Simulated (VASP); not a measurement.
# Al3Si2N3 (P4mm) in VASP: single point with PBE

Aim: the single point of Al3Si2N3 with PBE.

Program: VASP 6.6.1. These are calculated values, not measurements. Logs are shortened: lines on timing, memory, paths and dates and some standing lists are left out, and cuts for length are marked.

## 1. The cell of the first run

It takes space group P4mm (No. 99, tetragonal). Conventional cell: a = 3.973 Å, b = 3.973 Å, c = 6.359 Å, α = 90.00°, β = 90.00°, γ = 90.00°. Within 2.5 Å of Al (site symmetry 2mm) lie 1 N at 1.91 Å. Al (site symmetry 4mm) has 4 N at 1.99 Å and 4 Si at 2.70 Å and 4 Al at 2.73 Å within 2.8 Å. Si (site symmetry 2mm) has 3 N at 1.78 to 1.99 Å within 2.4 Å. N (site symmetry 4mm) has 4 Si at 1.99 Å within 2.6 Å. Within 2.4 Å of N (site symmetry 2mm) lie 1 Si at 1.78 Å and 3 Al at 1.91 to 1.99 Å.

The cell was generated, and may not be a known phase.

## 2. Single point, PBE

Input file INCAR:

```
SYSTEM = Al3Si2N3
PREC = Accurate
ENCUT = 600
EDIFF = 1E-6
ISMEAR = 0
SIGMA = 0.2
LREAL = .False.
LASPH = .True.
NELM = 120
ALGO = Normal
ISIF = 2
LWAVE = .False.
LCHARG = .False.
GGA = PE
NBANDS = 26
GGA_COMPAT = .False.
```

Input file KPOINTS:

```
regular mesh
0
Gamma
  4 4 3
  0 0 0
```

Input file POSCAR:

```
Al3Si2N3
1.0
    3.9732199379      0.0000000000      0.0000000000
    0.0000000000      3.9732199379      0.0000000000
    0.0000000000      0.0000000000      6.3588365587
Al Si N
3 2 3
Direct
    0.5000000000      0.0000000000      0.7061956748
    0.0000000000      0.5000000000      0.7061956748
    0.5000000000      0.5000000000     -0.0000834896
    0.5000000000      0.0000000000      0.2865667432
    0.0000000000      0.5000000000      0.2865667432
    0.0000000000      0.0000000000      0.3130174446
    0.5000000000      0.0000000000      0.0069024694
    0.0000000000      0.5000000000      0.0069024694
```

Potentials or basis: VASP PAW PBE potentials, release 64 (Al, Si, N).

Launch:

```
$ cat potpaw_PBE.64/Al/POTCAR potpaw_PBE.64/Si/POTCAR potpaw_PBE.64/N/POTCAR > POTCAR
$ mpirun -np 1 vasp_std > vasp.out
```

OUTCAR:

```text
SYSTEM = Al3Si2N3
   PREC = Accurate
   ENCUT = 600
   EDIFF = 1E-6
   ISMEAR = 0
   LREAL = .False.
   LASPH = .True.
   NELM = 120
   ISIF = 2
   GGA = PE

 ion  position               nearest neighbor table
   1  0.500  0.000  0.706-   7 1.91   4 2.67   3 2.73   3 2.73   2 2.81   2 2.81   2 2.81   2 2.81

   2  0.000  0.500  0.706-   8 1.91   5 2.67   3 2.73   3 2.73   1 2.81   1 2.81   1 2.81   1 2.81

   3  0.500  0.500  1.000-   7 1.99   8 1.99   7 1.99   8 1.99   4 2.70   4 2.70   5 2.70   5 2.70
                             2 2.73   2 2.73   1 2.73   1 2.73
   4  0.500  0.000  0.287-   7 1.78   6 1.99   6 1.99   1 2.67   3 2.70   3 2.70   5 2.81   5 2.81
                             5 2.81   5 2.81
   5  0.000  0.500  0.287-   8 1.78   6 1.99   6 1.99   2 2.67   3 2.70   3 2.70   4 2.81   4 2.81
                             4 2.81   4 2.81
   6  0.000  0.000  0.313-   4 1.99   5 1.99   5 1.99   4 1.99
   7  0.500  0.000  0.007-   4 1.78   1 1.91   3 1.99   3 1.99
   8  0.000  0.500  0.007-   5 1.78   2 1.91   3 1.99   3 1.99

  LATTYP: Found a simple tetragonal cell.
 ALAT       =     3.9732199379
 C/A-ratio  =     1.6004240032

  Lattice vectors:

 A1 = (   3.9732199379,   0.0000000000,   0.0000000000)
 A2 = (   0.0000000000,   3.9732199379,   0.0000000000)
 A3 = (   0.0000000000,   0.0000000000,   6.3588365587)

Analysis of symmetry for initial positions (statically):
=====================================================================
 Subroutine PRICEL returns:
 Original cell was already a primitive cell.

 Routine SETGRP: Setting up the symmetry group for a
 simple tetragonal supercell.

 Subroutine GETGRP returns: Found  8 space group operations
 (whereof  8 operations were pure point group operations)
 out of a pool of 16 trial point group operations.

The static configuration has the point symmetry C_4v.

Analysis of symmetry for dynamics (positions and initial velocities):
=====================================================================
 Subroutine PRICEL returns:
 Original cell was already a primitive cell.

 Routine SETGRP: Setting up the symmetry group for a
 simple tetragonal supercell.

 Subroutine GETGRP returns: Found  8 space group operations
 (whereof  8 operations were pure point group operations)
 out of a pool of 16 trial point group operations.

The dynamic configuration has the point symmetry C_4v.

 Subroutine INISYM returns: Found  8 space group operations
 (whereof  8 operations are pure point group operations),
 and found     1 'primitive' translations
[... 100 lines left out ...]
   ISIF   =      2    stress and relaxation
   ISYM   =      2    0-nonsym 1-usesym 2-fastsym
   POTIM  = 0.5000    time-step for ionic-motion
   TEBEG  =    0.0;   TEEND  =   0.0 temperature during run
   PSTRESS=    0.0 pullay stress
   NELECT =      32.0000    total number of electrons
   NUPDOWN=      -1.0000    fix difference up-down
   EMIN   =  10.00;   EMAX   =-10.00  energy-range for DOS
   EFERMI =   0.00;   METHOD = LEGACY
   ISMEAR =     0;   SIGMA  =   0.20  broadening in eV -4-tet -1-fermi 0-gaus
   EFERMI_NEDOS =   21; number of points for ismear=-14 and -15
   IALGO  =     38    algorithm
   IMIX   =      4    mixing-type and parameters
     AMIX     =   0.40;   BMIX     =  1.00
     AMIX_MAG =   1.60;   BMIX_MAG =  1.00
  volume/ion in A,a.u.               =      12.55        84.68
  Fermi-wavevector in a.u.,A,eV,Ry     =   1.118331  2.113340 17.016333  1.250665
  Thomas-Fermi vector in A             =   2.254962
   LORBIT       =      0    0 simple, 1 ext, 2 COOP (PROOUT), +10 PAW based schemes
   GGA     = PE    functional components
   LHFCALC =     F    Hartree Fock is set to
   AEXX    =    0.0000 exact exchange contribution
   IVDW    =     0    specifies the selected vdW correction
   LEPSILON=     F    determine dielectric tensor
   LRPA    =     F    only Hartree local field effects (RPA)
 non-spin polarized calculation
 Gauss-broadening in eV      SIGMA  =   0.20
  energy-cutoff  :      600.00
  volume of cell :      100.38
 maximum number of plane-waves:      3400
 NGX is ok and might be reduce to    32

 number of electron      32.0000004 magnetization

 Free energy of the ion-electron system (eV)
  ---------------------------------------------------
  ext. energy  EPLUGINS =         0.00000000
  ---------------------------------------------------
  free energy    TOTEN  =       -45.28767570 eV

  energy without entropy =      -45.21754611  energy(sigma->0) =      -45.25261091

 E-fermi :   7.4551     XC(G=0): -10.6829

 val. band max:        7.4372485323   @ k =   0.2500   0.2500   0.0000
 cond. band min:       7.4667112937   @ k =   0.5000   0.0000   0.3333
 fundamental gap:      0.0294627614
 Fermi energy:         7.4550986435

 k-point     1 :       0.0000    0.0000    0.0000
  band No.  band energies     occupation
      1      -9.9559      2.00000
      2      -7.5906      2.00000
      3      -6.8720      2.00000
      4      -1.6121      2.00000
      5       0.3744      2.00000
      6       0.3744      2.00000
[... 337 lines left out ...]
     25      15.3150      0.00000
     26      15.5788      0.00000

------------------------ aborting loop because EDIFF is reached ----------------------------------------

  FORCE on cell =-STRESS in cart. coord.  units (eV):
  Direction    XX          YY          ZZ          XY          YZ          ZX
  --------------------------------------------------------------------------------------
  -------------------------------------------------------------------------------------
  Total        0.0348779      0.0348779     -0.0965265      0.0000000      0.0000000      0.0000000
  in kB        0.5566709      0.5566709     -1.5406152      0.0000000      0.0000000      0.0000000
  external PRESSURE =      -0.1424245 kB  Pullay stress =       0.0000000 kB

 VOLUME and BASIS-vectors are now :
 -----------------------------------------------------------------------------
  energy-cutoff  :      600.00
  volume of cell :      100.38
      direct lattice vectors                 reciprocal lattice vectors
     3.973219938  0.000000000  0.000000000     0.251685035  0.000000000  0.000000000
     0.000000000  3.973219938  0.000000000     0.000000000  0.251685035  0.000000000
     0.000000000  0.000000000  6.358836559     0.000000000  0.000000000  0.157261472

 POSITION                                       TOTAL-FORCE (eV/Angst)
 -----------------------------------------------------------------------------------
      1.98661      0.00000      4.49058         0.000000     -0.000000      0.007573
      0.00000      1.98661      4.49058         0.000000     -0.000000      0.007573
      1.98661      1.98661      6.35831         0.000000      0.000000     -0.022310
      1.98661      0.00000      1.82223         0.000000     -0.000000      0.013946
      0.00000      1.98661      1.82223         0.000000     -0.000000      0.013946
      0.00000      0.00000      1.99043         0.000000     -0.000000      0.004453
      1.98661      0.00000      0.04389         0.000000     -0.000000     -0.012590
      0.00000      1.98661      0.04389        -0.000000     -0.000000     -0.012590
 -----------------------------------------------------------------------------------
    total drift:                                0.000000     -0.000000     -0.000192

  FREE ENERGIE OF THE ION-ELECTRON SYSTEM (eV)
  ---------------------------------------------------
  free  energy   TOTEN  =       -45.2876757036 eV

  energy  without entropy=      -45.2175461079  energy(sigma->0) =      -45.25261091
```

stdout:

```text
POSCAR found type information on POSCAR AlSiN
 POSCAR found :  3 types and       8 ions
 scaLAPACK will be used
 LDA part: xc-table for (Slater+PW92), standard interpolation
 POSCAR, INCAR and KPOINTS ok, starting setup
 FFT: planning ... GRIDC
 FFT: planning ... GRID_SOFT
 FFT: planning ... GRID
 WAVECAR not read
 entering main loop
```

It took 32 s on 1 thread of Intel Xeon 8481C, shared host; peak memory 0.23 GiB.

Results:

```yaml
Free_energy: -45.2877 eV
Pressure: 0.0 GPa
Largest_force: 0.022 eV/Å
Band_gap_on_the_k_mesh: zero (bands 16 and 17 overlap by 1.03 eV)
```

Forces in eV/Å, atoms in the order of the input:
```
Al   0.000  0.000  0.008
Al   0.000  0.000  0.008
Al   0.000  0.000 -0.022
Si   0.000  0.000  0.014
Si   0.000  0.000  0.014
N    0.000  0.000  0.004
N    0.000  0.000 -0.013
N    0.000  0.000 -0.013
```

Levels at points of the mesh, in eV from the Fermi level:
```
           k point  band 12  band 13  band 14  band 15  band 16  band 17  band 18  band 19  band 20  band 21
(0.00, 0.00, 0.00)    -2.14    -1.81    -1.04    -1.04     0.56     0.73     0.73     2.53     2.63     2.63
(0.50, 0.00, 0.00)    -2.50    -1.99    -0.92    -0.75    -0.06     0.42     1.12     2.43     3.17     3.96
(0.50, 0.50, 0.00)    -2.88    -2.40    -1.19    -1.19     0.07     0.77     2.49     2.49     4.19     4.19
```

Caveat: the k points lie up to 0.40 Å⁻¹ apart, too coarse for converged energies and pressures of a metal.

The gap in the log of VASP goes by the Fermi energy; the results here count the filled bands.